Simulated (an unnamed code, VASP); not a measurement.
One calculation of MoS2, two programs

Contents of INCAR:

```
PREC = Accurate ; ENCUT = 520
EDIFF = 1E-8 ; ISMEAR = -1
SIGMA = 0.05 ; LREAL = False
LASPH = True ; NELM = 60
ALGO = Normal ; ISIF = 2
LWAVE = False ; LCHARG = False
GGA = PE ; LEFG = True
NBANDS = 20 ; KPAR = 2
```

The input KPOINTS:

```
Automatic mesh
0
Gamma
  13 13 13
```

POSCAR

```
MoS2
1.0
    1.6518644534      0.9901279603      6.1482758001
   -1.5111362602      0.9584979531      6.1166457930
    0.0429717069     -1.7649260134      6.1050684069
Mo S
1 2
Direct
    0.0000000000      0.0000000000      0.0000000000
    0.7484000000      0.7484000000      0.7484000000
    0.5849000000      0.5849000000      0.5849000000
```

Input for the unnamed code:

```yaml
crystal:
  lattice:
    - [1.6518644534, 0.9901279603, 6.1482758001]
    - [-1.5111362602, 0.9584979531, 6.116645793]
    - [0.0429717069, -1.7649260134, 6.1050684069]
  atoms:
    - { symbol: Mo, position: [0.0, 0.0, 0.0] }
    - { symbol: S, position: [0.7484, 0.7484, 0.7484] }
    - { symbol: S, position: [0.5849, 0.5849, 0.5849] }
kpoints:
  mp_grid: { grid: [13, 13, 13] }
scf:
  occupations: { method: fermi_dirac, width: 0.05 }
hamiltonian:
  xc: pbe
  pseudopotentials: { kind: paw }
output:
  forces: true
  stress: true
  eigenvalues: true
  efg: { contact_densities: true }
```

Change from the starting cell: equal xy, yz and zx shear strains of +2 %, PAW files.

Alike in both runs: task electric field gradients; functional PBE; k mesh 13 × 13 × 13; occupations fermi-dirac, width 0.05 eV; no spin polarisation.

```csv
,VASP,unnamed code
version,VASP 6.6.1,unnamed code
potentials or method,"VASP PAW PBE potentials, release 64 (Mo_sv, S)","PAW with the unnamed code's default frozen-core files, scalar-relativistic"
plane-wave cutoff (eV),520,420
valence electrons in the cell,26,26
```

```tsv
	VASP	unnamed code	unnamed code less VASP
pressure (GPa)	9.3	9.5	+0.17
traceless stress, the component that is largest in VASP (GPa)	4.61	4.65	+0.048
rms of the force components (eV/Å)	0.650	0.659	+0.0087
size of Vzz on the site where it differs most (V/Å²)	97.2	94.5	-2.70
```

Atom by atom the forces differ by 0.009 eV/Å (rms over components). The functional is the same, so the differences come from potentials, cutoffs and numerics.

Run times:

|  | unnamed code | VASP |
| --- | --- | --- |
| wall time | 42 s | not given |
| run on | 1 thread | 2 cores (one MPI rank each) |
| processor | Intel Xeon 6975P-C (Granite Rapids) | Intel Xeon Platinum 8488C (Sapphire Rapids) |
| launch command | `dft run input.yaml --threads 1 --pin off --max-ram 4096MiB --backend cpu --events-out ev --progress --plain --runs-dir out` | `mpirun -np 2 vasp_std > vasp.out` |

Each run was timed once on a host shared with other jobs, which can slow it. A run may also have computed things that aren't shown. The unnamed code was a development build. These times show the scale of the cost.
